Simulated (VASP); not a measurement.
Runs of VASP 6.6.1 on Zr3Cd2. The structure is that of space group P4/mmm (No. 123), or close to it. The cells are those of the table. 

| potentials or basis | cell | cutoff (eV) | gap on the mesh (eV) | pressure (GPa) |
| --- | --- | --- | --- | --- |
| VASP PAW PBE potentials, release 64 (Zr_sv, Cd) | a = 5.543, b = 5.543, c = 4.938 Å, 5 atoms | 520 | none | (a) |
| VASP PAW PBE potentials, release 64 (Zr_sv, Cd) | a = 5.504, b = 5.504, c = 5.014 Å, 5 atoms | 520 | none | 0.8 |
| VASP PAW PBE potentials, release 64 (Zr_sv, Cd) | a = 5.522, b = 5.522, c = 5.014 Å, 5 atoms | 520 | none | 0.4 |
| VASP PAW PBE potentials, release 64 (Zr_sv, Cd_sv_GW) | a = 5.749, b = 5.749, c = 5.077 Å, 5 atoms | 630 | none | -4.0 |

Alike in all rows: task single point; level PBEsol; no spin polarisation; k mesh 8 × 8 × 8; smearing gaussian 0.1 eV.

Problem. Estimate the missing entries.

Solution. (a) 0.7.

Caveats: the PAW data sets were made with another functional, which shifts forces and pressure a little; the stress differs along the axes, from -6 to -0 GPa (at least some runs).

A k mesh can miss the band edges, and the runs leave out spin-orbit coupling on Cd, Zr.

A gap of «none» marks levels without a gap at the run's occupations.

The runs don't all hold the same shells in valence.

Run times: 4 timed runs behind this (PBEsol single point; inputs of 5 atoms) took 5.3 to 20 min of wall time each, on one MPI rank of AMD EPYC 9R45 (Zen 5) or Intel Xeon 6975P-C (Granite Rapids). Launch command: `mpirun -np 1 vasp_std > vasp.out`. The hosts were shared, so the times are rough.
